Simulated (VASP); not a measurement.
# TiAl (Pm-3m) in VASP: a series of runs

The runs below take TiAl through vibrations by perturbation theory, elastic constants, with PBEsol.

Program: VASP 6.6.1. These are calculated values, not measurements. Logs are shortened: lines on timing, memory, paths and dates and some standing lists are left out, and cuts for length are marked.

### 1 The cell of the first run

Symmetry: Pm-3m, No. 221, cubic system. The conventional cell has a = 3.179 Å, b = 3.179 Å, c = 3.179 Å, α = 90.00°, β = 90.00°, γ = 90.00°. Ti (site symmetry m-3m) has 8 Al at 2.75 Å and 6 Ti at 3.18 Å within 3.6 Å. Al (site symmetry m-3m) has 8 Ti at 2.75 Å and 6 Al at 3.18 Å within 3.6 Å.

### 2 Vibrations by perturbation theory, PBEsol

File INCAR:

```
PREC = Accurate ; ENCUT = 520
EDIFF = 1E-8 ; ISMEAR = -1
SIGMA = 0.05 ; LREAL = False
LASPH = True ; NELM = 100
ALGO = Normal ; ISIF = 2
LWAVE = False ; LCHARG = False
GGA = PS ; NBANDS = 14
IBRION = 8 ; NSW = 1
```

File KPOINTS:

```
regular mesh
0
Gamma
  8 8 8
```

File POSCAR:

```
TiAl
1.0
    3.1790640000      0.0000000000      0.0000000000
    0.0000000000      3.1790640000      0.0000000000
    0.0000000000      0.0000000000      3.1790640000
Ti Al
1 1
Direct
    0.0000000000      0.0000000000      0.0000000000
    0.5000000000      0.5000000000      0.5000000000
```

Potentials or basis: VASP PAW PBE potentials, release 64 (Ti_sv, Al).

The run is started by

```
$ cat potpaw_PBE.64/Ti_sv/POTCAR potpaw_PBE.64/Al/POTCAR > POTCAR
$ mpirun -np 1 vasp_std > vasp.out
```

OUTCAR:

```text
PREC = Accurate
   ENCUT = 520
   EDIFF = 1E-8
   ISMEAR = -1
   LREAL = False
   LASPH = True
   NELM = 100
   ISIF = 2
   GGA = PS
   IBRION = 8
   NSW = 1

 ion  position               nearest neighbor table
   1  0.000  0.000  0.000-   2 2.75   2 2.75   2 2.75   2 2.75   2 2.75   2 2.75   2 2.75   2 2.75

   2  0.500  0.500  0.500-   1 2.75   1 2.75   1 2.75   1 2.75   1 2.75   1 2.75   1 2.75   1 2.75

  LATTYP: Found a simple cubic cell.
 ALAT       =     3.1790640000

  Lattice vectors:

 A1 = (   3.1790640000,   0.0000000000,   0.0000000000)
 A2 = (   0.0000000000,   3.1790640000,   0.0000000000)
 A3 = (   0.0000000000,   0.0000000000,   3.1790640000)

Analysis of symmetry for initial positions (statically):
=====================================================================
 Subroutine PRICEL returns:
 Original cell was already a primitive cell.

 Routine SETGRP: Setting up the symmetry group for a
 simple cubic supercell.

 Subroutine GETGRP returns: Found 48 space group operations
 (whereof 48 operations were pure point group operations)
 out of a pool of 48 trial point group operations.

The static configuration has the point symmetry O_h .

Analysis of symmetry for dynamics (positions and initial velocities):
=====================================================================
 Subroutine PRICEL returns:
 Original cell was already a primitive cell.

 Routine SETGRP: Setting up the symmetry group for a
 simple cubic supercell.

 Subroutine GETGRP returns: Found 48 space group operations
 (whereof 48 operations were pure point group operations)
 out of a pool of 48 trial point group operations.

The dynamic configuration has the point symmetry O_h .

 Subroutine INISYM returns: Found 48 space group operations
 (whereof 48 operations are pure point group operations),
 and found     1 'primitive' translations

----------------------------------------------------------------------------------------

                                     Primitive cell

  volume of cell :      32.1290

  direct lattice vectors                    reciprocal lattice vectors
     3.179064000  0.000000000  0.000000000     0.314557996  0.000000000  0.000000000
     0.000000000  3.179064000  0.000000000     0.000000000  0.314557996  0.000000000
     0.000000000  0.000000000  3.179064000     0.000000000  0.000000000  0.314557996

  length of vectors
     3.179064000  3.179064000  3.179064000     0.314557996  0.314557996  0.314557996

  position of ions in fractional coordinates (direct lattice)
     0.000000000  0.000000000  0.000000000
     0.500000000  0.500000000  0.500000000

  ion indices of the primitive-cell ions
   primitive index   ion index
                 1           1
                 2           2

----------------------------------------------------------------------------------------

 KPOINTS: regular mesh

Automatic generation of k-mesh.
 Grid dimensions read from file:
 generate k-points for:    8    8    8

 Generating k-lattice:

  Cartesian coordinates                     Fractional coordinates (reciprocal lattice)
     0.039319749  0.000000000  0.000000000     0.125000000  0.000000000  0.000000000
     0.000000000  0.039319749  0.000000000     0.000000000  0.125000000  0.000000000
     0.000000000  0.000000000  0.039319749     0.000000000  0.000000000  0.125000000

  Length of vectors
     0.039319749  0.039319749  0.039319749

  Shift w.r.t. Gamma in fractional coordinates (k-lattice)
     0.000000000  0.000000000  0.000000000

 Subroutine IBZKPT returns following result:
 ===========================================

[... 78 lines left out ...]
 non-spin polarized calculation
  energy-cutoff  :      520.00
  volume of cell :       32.13
 maximum number of plane-waves:       912
 NGX is ok and might be reduce to    24
   NGX = 11   NGY = 11   NGZ = 11

--------------------------------------- Ionic step        1  -------------------------------------------

 number of electron      14.9999994 magnetization

 Free energy of the ion-electron system (eV)
  ---------------------------------------------------
  ext. energy  EPLUGINS =         0.00000000
  ---------------------------------------------------
  free energy    TOTEN  =       -12.96864991 eV

  energy without entropy =      -12.94525700  energy(sigma->0) =      -12.95695345

 E-fermi :   8.6711     XC(G=0): -11.1896

 val. band max:        8.6415594748   @ k =   0.3750   0.1250   0.1250
 cond. band min:       8.6732333241   @ k =   0.3750   0.3750   0.2500
 fundamental gap:      0.0316738493
 Fermi energy:         8.6710597592

 k-point     1 :       0.0000    0.0000    0.0000
  band No.  band energies     occupation
      1     -47.9895      2.00000
      2     -24.2911      2.00000
      3     -24.2911      2.00000
      4     -24.2911      2.00000
      5      -0.5814      2.00000
      6       7.2400      2.00000
      7       7.2400      2.00000
      8      10.4632      0.00000
      9      10.4632      0.00000
     10      10.4632      0.00000
     11      13.0930      0.00000
     12      13.0930      0.00000
     13      13.0930      0.00000
     14      17.5206      0.00000
[... 377 lines left out ...]
      1     -47.9597      2.00000
      2     -24.4404      2.00000
      3     -24.4131      2.00000
      4     -24.2862      2.00000
      5       3.6343      2.00000
      6       5.6716      2.00000
      7       6.7208      2.00000
      8       8.0938      1.99998
      9       9.5580      0.00000
     10       9.5806      0.00000
     11      11.5395      0.00000
     12      13.3605      0.00000
     13      13.7718      0.00000
     14      16.1072      0.00000

 [... further k-points ...]
[... 5 lines left out ...]
  --------------------------------------------------------------------------------------
  -------------------------------------------------------------------------------------
  Total       -0.4654142     -0.4654142     -0.4654142     -0.0000000     -0.0000000     -0.0000000
  in kB      -23.2087869    -23.2087869    -23.2087869     -0.0000000     -0.0000000     -0.0000000
  external PRESSURE =     -23.2087869 kB  Pullay stress =       0.0000000 kB

 VOLUME and BASIS-vectors are now :
 -----------------------------------------------------------------------------
  energy-cutoff  :      520.00
  volume of cell :       32.13
      direct lattice vectors                 reciprocal lattice vectors
     3.179064000  0.000000000  0.000000000     0.314557996  0.000000000  0.000000000
     0.000000000  3.179064000  0.000000000     0.000000000  0.314557996  0.000000000
     0.000000000  0.000000000  3.179064000     0.000000000  0.000000000  0.314557996

 POSITION                                       TOTAL-FORCE (eV/Angst)
 -----------------------------------------------------------------------------------
      0.00000      0.00000      0.00000         0.000000      0.000000      0.000000
      1.58953      1.58953      1.58953         0.000000      0.000000      0.000000
 -----------------------------------------------------------------------------------
    total drift:                                0.000000      0.000000      0.000000

  FREE ENERGIE OF THE ION-ELECTRON SYSTEM (eV)
  ---------------------------------------------------
  free  energy   TOTEN  =       -12.9686499055 eV

  energy  without entropy=      -12.9452569958  energy(sigma->0) =      -12.95695345

[... ionic steps 2 to 3 ...]

--------------------------------------- Ionic step        4  -------------------------------------------

------------------------ aborting loop because EDIFF is reached ----------------------------------------

[... ionic steps 5 to 6 ...]

--------------------------------------- Ionic step        7  -------------------------------------------

 Free energy of the ion-electron system (eV)
  ---------------------------------------------------
  ---------------------------------------------------
  free energy    TOTEN  =        -0.00606991 eV

  energy without entropy =       -0.00606991

------------------------ aborting loop because EDIFF is reached ----------------------------------------

 INTERNAL STRAIN TENSOR  FOR ION    2  DIRECTION 1   (eV/Angst):
 -----------------------------------------------------------------------------
    -0.04424  0.00000  0.00000
     0.00000  0.02316  0.00000
     0.00000  0.00000  0.02316

 INTERNAL STRAIN TENSOR FOR ION    2 for displacements in x,y,z  (eV/Angst):
          X           Y           Z          XY          YZ          ZX
  --------------------------------------------------------------------------------
  x     0.00000     0.00000     0.00000     0.00000     0.00000     0.00000
  y     0.00000     0.00000     0.00000     0.00000     0.00000     0.00000
  z     0.00000     0.00000     0.00000     0.00000     0.00000     0.00000

 SECOND DERIVATIVES (NOT SYMMETRIZED)
 ------------------------------------
               1X          1Y          1Z          2X          2Y          2Z
  1X    -6.206907   -0.000000    0.000000    6.206907    0.000000   -0.000000
  1Y     0.000000   -6.206907   -0.000000   -0.000000    6.206907    0.000000
  1Z    -0.000000    0.000000   -6.206907    0.000000   -0.000000    6.206907
  2X     6.199052   -0.000000    0.000000   -6.199052    0.000000   -0.000000
  2Y    -0.000000    6.199052    0.000000    0.000000   -6.199052   -0.000000
  2Z     0.000000    0.000000    6.199052    0.000000   -0.000000   -6.199052

 Eigenvectors and eigenvalues of the dynamical matrix
 ----------------------------------------------------

   1 f  =    9.372042 THz    58.886279 2PiTHz  312.617683 cm-1    38.759635 meV
             X         Y         Z           dx          dy          dz
      0.000000  0.000000  0.000000     0.600589    0.000000    0.000000
      1.589532  1.589532  1.589532    -0.799558    0.000000    0.000000
[... 21 lines left out ...]
   6 f/i=    0.002850 THz     0.017905 2PiTHz    0.095057 cm-1     0.011786 meV
             X         Y         Z           dx          dy          dz
      0.000000  0.000000  0.000000     0.191505    0.776157   -0.014112
      1.589532  1.589532  1.589532     0.143849    0.583011   -0.010600

--------------------------------------------------------------------------------------------------------

 ELASTIC MODULI CONTR FROM IONIC RELAXATION (kBar)
 Direction    XX          YY          ZZ          XY          YZ          ZX
 --------------------------------------------------------------------------------
 XX           0.0000      0.0000      0.0000      0.0000      0.0000      0.0000
 YY           0.0000      0.0000      0.0000      0.0000      0.0000      0.0000
 ZZ           0.0000      0.0000      0.0000      0.0000      0.0000      0.0000
 XY           0.0000      0.0000      0.0000      0.0000      0.0000      0.0000
 YZ           0.0000      0.0000      0.0000      0.0000      0.0000      0.0000
 ZX           0.0000      0.0000      0.0000      0.0000      0.0000      0.0000
 --------------------------------------------------------------------------------
```

Wall time 2.3 min (1 thread of Intel Xeon 8259CL, shared host); peak memory 0.22 GiB.

What came out:

```
Highest phonon frequency at Γ, LO-TO splitting left out : 313 cm⁻¹
```

Phonon frequencies in cm⁻¹ (negative: imaginary):
| q point | frequencies |
| --- | --- |
| (0.000, 0.000, 0.000) | 0 0 0 313 313 313 |

Caveat: the cell wasn't relaxed at this level first, which shifts response properties; the PAW data sets were made with another functional, which shifts forces and pressure a little.

### 3 Elastic constants, PBEsol

File INCAR:

```
SYSTEM = TiAl
  ALGO = Normal
  EDIFF = 1E-8
  ENCUT = 600
  GGA = PS
  IBRION = 6
  ISIF = 3
  ISMEAR = -1
  LASPH = .TRUE.
  LCHARG = .FALSE.
  LREAL = .FALSE.
  LWAVE = .FALSE.
  NBANDS = 14
  NELM = 100
  NFREE = 2
  NSW = 1
  POTIM = 0.015
  PREC = Accurate
  SIGMA = 0.05
```

File KPOINTS:

```
k-points
0
G
  8 8 8
  0 0 0
```

POSCAR is that of step 2.

Potentials or basis: VASP PAW PBE potentials, release 64 (Ti_sv, Al).

The run is started by

```
$ cat potpaw_PBE.64/Ti_sv/POTCAR potpaw_PBE.64/Al/POTCAR > POTCAR
$ mpirun -np 1 vasp_std > vasp.out
```

OUTCAR:

```text
SYSTEM = TiAl
   EDIFF = 1E-8
   ENCUT = 600
   GGA = PS
   IBRION = 6
   ISIF = 3
   ISMEAR = -1
   LASPH = .TRUE.
   LREAL = .FALSE.
   NELM = 100
   NFREE = 2
   NSW = 1
   POTIM = 0.015
   PREC = Accurate

 ion  position               nearest neighbor table
   1  0.000  0.000  0.000-   2 2.75   2 2.75   2 2.75   2 2.75   2 2.75   2 2.75   2 2.75   2 2.75

   2  0.500  0.500  0.500-   1 2.75   1 2.75   1 2.75   1 2.75   1 2.75   1 2.75   1 2.75   1 2.75

  LATTYP: Found a simple cubic cell.
 ALAT       =     3.1790640000

  Lattice vectors:

 A1 = (   3.1790640000,   0.0000000000,   0.0000000000)
 A2 = (   0.0000000000,   3.1790640000,   0.0000000000)
 A3 = (   0.0000000000,   0.0000000000,   3.1790640000)

Analysis of symmetry for initial positions (statically):
=====================================================================
 Subroutine PRICEL returns:
 Original cell was already a primitive cell.

 Routine SETGRP: Setting up the symmetry group for a
 simple cubic supercell.

 Subroutine GETGRP returns: Found 48 space group operations
 (whereof 48 operations were pure point group operations)
 out of a pool of 48 trial point group operations.

The static configuration has the point symmetry O_h .

[... 775 lines left out ...]
  -------------------------------------------------------------------------------------
  Total       -0.4672713     -0.4652080     -0.4652080      0.0000000      0.0000000      0.0000000
  in kB      -23.3013920    -23.1985016    -23.1985016      0.0000000      0.0000000      0.0000000
  external PRESSURE =     -23.2327984 kB  Pullay stress =       0.0000000 kB
[... 17 lines left out ...]
  FREE ENERGIE OF THE ION-ELECTRON SYSTEM (eV)
  ---------------------------------------------------
  free  energy   TOTEN  =       -12.9682489828 eV

  energy  without entropy=      -12.9448591431  energy(sigma->0) =      -12.95655406

 INTERNAL STRAIN TENSORS FROM STRAINED CELLS
 ============================================

 INTERNAL STRAIN TENSOR FOR ION    1 for displacements in x,y,z  (eV/Angst):
          X           Y           Z          XY          YZ          ZX
  --------------------------------------------------------------------------------
  x     0.00000     0.00000     0.00000     0.00000     0.00000     0.00000
  y     0.00000     0.00000     0.00000     0.00000     0.00000     0.00000
  z     0.00000     0.00000     0.00000     0.00000     0.00000     0.00000

 INTERNAL STRAIN TENSORS FROM DISPLACED ATOMS
 ============================================

 INTERNAL STRAIN TENSOR FOR ION    1 for displacements in x,y,z  (eV/Angst):
          X           Y           Z          XY          YZ          ZX
  --------------------------------------------------------------------------------
  x     0.00000     0.00000     0.00000     0.00000     0.00000     0.00000
  y     0.00000     0.00000     0.00000     0.00000     0.00000     0.00000
  z     0.00000     0.00000     0.00000     0.00000     0.00000     0.00000

 INTERNAL STRAIN TENSOR FOR ION    2 for displacements in x,y,z  (eV/Angst):
          X           Y           Z          XY          YZ          ZX
  --------------------------------------------------------------------------------
  x     0.00000     0.00000     0.00000     0.00000     0.00000     0.00000
  y     0.00000     0.00000     0.00000     0.00000     0.00000     0.00000
  z     0.00000     0.00000     0.00000     0.00000     0.00000     0.00000

 Eigenvectors and eigenvalues of the dynamical matrix
 ----------------------------------------------------

   1 f  =    9.371481 THz    58.882752 2PiTHz  312.598961 cm-1    38.757314 meV
             X         Y         Z           dx          dy          dz
      0.000000  0.000000  0.000000    -0.003997    0.000148   -0.600438
      1.589532  1.589532  1.589532     0.005323   -0.000197    0.799644
[... 21 lines left out ...]
   6 f/i=    0.001241 THz     0.007799 2PiTHz    0.041403 cm-1     0.005133 meV
             X         Y         Z           dx          dy          dz
      0.000000  0.000000  0.000000    -0.198540   -0.769929    0.085146
      1.589532  1.589532  1.589532    -0.149080   -0.578126    0.063934

--------------------------------------------------------------------------------------------------------

 ELASTIC MODULI CONTR FROM IONIC RELAXATION (kBar)
 Direction    XX          YY          ZZ          XY          YZ          ZX
 --------------------------------------------------------------------------------
 XX           0.0000      0.0000      0.0000      0.0000      0.0000      0.0000
 YY           0.0000      0.0000      0.0000      0.0000      0.0000      0.0000
 ZZ           0.0000      0.0000      0.0000      0.0000      0.0000      0.0000
 XY           0.0000      0.0000      0.0000      0.0000      0.0000      0.0000
 YZ           0.0000      0.0000      0.0000      0.0000      0.0000      0.0000
 ZX           0.0000      0.0000      0.0000      0.0000      0.0000      0.0000
 --------------------------------------------------------------------------------

 TOTAL ELASTIC MODULI (kBar)
 Direction    XX          YY          ZZ          XY          YZ          ZX
 --------------------------------------------------------------------------------
 XX         790.8632   1273.4799   1273.4799      0.0000     -0.0000      0.0000
 YY        1273.4799    790.8632   1273.4799     -0.0000      0.0000      0.0000
 ZZ        1273.4799   1273.4799    790.8632     -0.0000      0.0000      0.0000
 XY           0.0000     -0.0000     -0.0000    690.6029      0.0000      0.0000
 YZ          -0.0000      0.0000      0.0000      0.0000    690.6029      0.0000
 ZX           0.0000      0.0000      0.0000      0.0000      0.0000    690.6029
 --------------------------------------------------------------------------------
```

stdout:

```text
POSCAR found type information on POSCAR TiAl
 POSCAR found :  2 types and       2 ions
 scaLAPACK will be used
 -----------------------------------------------------------------------------
|                                                                             |
|                                                                             |
|     You enforced a specific xc type in the INCAR file but a different       |
|     I HOPE YOU KNOW WHAT YOU ARE DOING!                                     |
|                                                                             |
[... 33 lines left out ...]
 Finite differences progress:
 bond charge predicted
 Finite differences progress:
 bond charge predicted
 Finite differences progress:
 bond charge predicted
 Finite differences progress:
 bond charge predicted
 Finite differences progress:
 bond charge predicted
 Finite differences progress:
```

Run time: 17 min. Hardware: 1 thread of Intel Xeon 8259CL, shared host; peak memory 0.31 GiB.

What came out:

```
Elastic constants C11, C12, C44                         : 77, 125, 69 GPa
Voigt bulk modulus                                      : 109 GPa
Highest phonon frequency at Γ, LO-TO splitting left out : 313 cm⁻¹
```

Phonon frequencies in cm⁻¹ (negative: imaginary):
```csv
q point,frequencies
"(0.000, 0.000, 0.000)",0 0 0 313 313 313
```

Elastic tensor in Voigt notation (GPa, in the Cartesian axes of the cell as first typed):
```
 77 125 125   0   0   0
125  77 125   0   0   0
125 125  77   0   0   0
  0   0   0  69   0   0
  0   0   0   0  69   0
  0   0   0   0   0  69
```

Clamped-ion elastic tensor (GPa):
```
 77 125 125   0   0   0
125  77 125   0   0   0
125 125  77   0   0   0
  0   0   0  69   0   0
  0   0   0   0  69   0
  0   0   0   0   0  69
```

Note on the elastic constants: the cell is under a tension of 2.3 GPa (a pressure of −2.3 GPa), the mean of the first three numbers on the first "in kB" line of OUTCAR. That line isn't among those quoted here. VASP's IBRION = 6 tables leave the pressure out of the nine constants of the upper-left block (C11, C12, …, C33). This is a convention, and it matters only for a stressed cell: the moduli and the test of stability need the slopes of stress against strain, which include it. So 2.3 GPa was taken from those nine, and the others, such as C44, are unchanged. That makes C11 77 GPa in place of 79, and the Voigt bulk modulus 109 GPa in place of 111. The table in the OUTCAR excerpt is as VASP printed it.

Caveat: the cell is under stress, which shifts elastic constants; the elastic tensor has a negative eigenvalue, so either the cell is unstable as it stands or the mesh is too thin; the PAW data sets were made with another functional, which shifts forces and pressure a little.
